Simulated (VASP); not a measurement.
Wanted: the native input for a VASP 6.6.1 run.

```
Task                   : single point
Functional             : PBE
Potentials or basis    : VASP PAW PBE potentials, release 64 (Be, Zn, Se)
Cutoff                 : 600 eV
k mesh                 : 4 × 4 × 3
Occupations            : gaussian, width 0.2 eV
Spin                   : no spin polarisation
Dipole correction      : no
Further INCAR settings : ALGO = Normal; EDIFF = 1e-06; NBANDS = 20
```

The structure of Be3ZnSe lies in POSCAR:

```
Be3ZnSe
1.0
    3.4808963221      0.0000000000      0.0000000000
    0.0000000000      3.4808963221      0.0000000000
    0.0000000000      0.0000000000      6.4236262893
Be Zn Se
3 1 1
Direct
    0.5000000000      0.5000000000      0.8488434411
    0.5000000000      0.5000000000      0.1511565589
    0.0000000000      0.0000000000      0.0000000000
    0.5000000000      0.5000000000      0.5000000000
    0.0000000000      0.0000000000      0.5000000000
```

The cell was generated, and may not be a known phase.

The input as run:

INCAR

```
ALGO = Normal
EDIFF = 1E-6
ENCUT = 600
GGA = PE
GGA_COMPAT = F
ISIF = 2
ISMEAR = 0
LASPH = T
LCHARG = F
LREAL = F
LWAVE = F
NBANDS = 20
NELM = 120
PREC = Accurate
SIGMA = 0.2
```

KPOINTS

```
k-points
0
Gamma
  4 4 3
```

Potentials or basis: VASP PAW PBE potentials, release 64 (Be, Zn, Se).

The run is started by

```sh
$ cat potpaw_PBE.64/Be/POTCAR potpaw_PBE.64/Zn/POTCAR potpaw_PBE.64/Se/POTCAR > POTCAR
$ mpirun -np 1 vasp_std > vasp.out
```

Results of the run:

```yaml
Pressure: 0.3 GPa
Largest_force: 0.011 eV/Å
Band_gap_on_the_k_mesh: zero (bands 12 and 13 overlap by 3.48 eV)
```

Caveat: the k points lie up to 0.45 Å⁻¹ apart, too coarse for converged energies and pressures of a metal.

Wall time 31 s on 1 thread of Intel Xeon 8481C (shared host), peak memory 0.2 GiB.
